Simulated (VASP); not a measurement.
**B: relaxation of cell and atoms with PBE**

System: B, a slab with vacuum.

```
B
1.0
     2.91820    0.00000    0.00000
    -1.45910    2.52723    0.00000
     0.00000    0.00000   23.80000
B
2
Cartesian
  0.0000 1.6848 11.0000
  1.4591 0.8424 11.0000
```

* Program: VASP 6.6.1
* Task: relaxation of cell and atoms
* Functional: PBE
* Potentials or basis: VASP PAW PBE potentials, release 64 (B)
* Cutoff: 500 eV
* k mesh: 15 × 15 × 1
* Occupations: fermi-dirac, width 0.05 eV
* Spin: no spin polarisation
* Dipole correction: yes
* Further INCAR settings: ALGO = Normal; EDIFF = 1e-07; NELMDL = -8; IBRION = 2; EDIFFG = -0.01; NSW = 32; ISIF = 3

* Band gap on the k mesh: zero (bands 3 and 4 overlap by 2.52 eV)

Final structure:
```
B
1.0
     2.91820    0.00000    0.00000
    -1.45910    2.52723    0.00000
     0.00000    0.00000   23.80000
B
2
Direct
  0.33333 0.66667 0.46218
  0.66667 0.33333 0.46218
```

Levels at points of the mesh, in eV from the Fermi level:
```tsv
k point	band 1	band 2	band 3	band 4	band 5	band 6
(0.00, 0.00, 0.00)	-10.17	-2.37	2.00	2.00	4.74	5.37
```

Wall time 43 s on 1 thread of Intel Xeon 8481C, on a shared host, peak memory 0.29 GiB.

Caveat: the relaxation moved the vacuum too, so the length across it says nothing of the material.
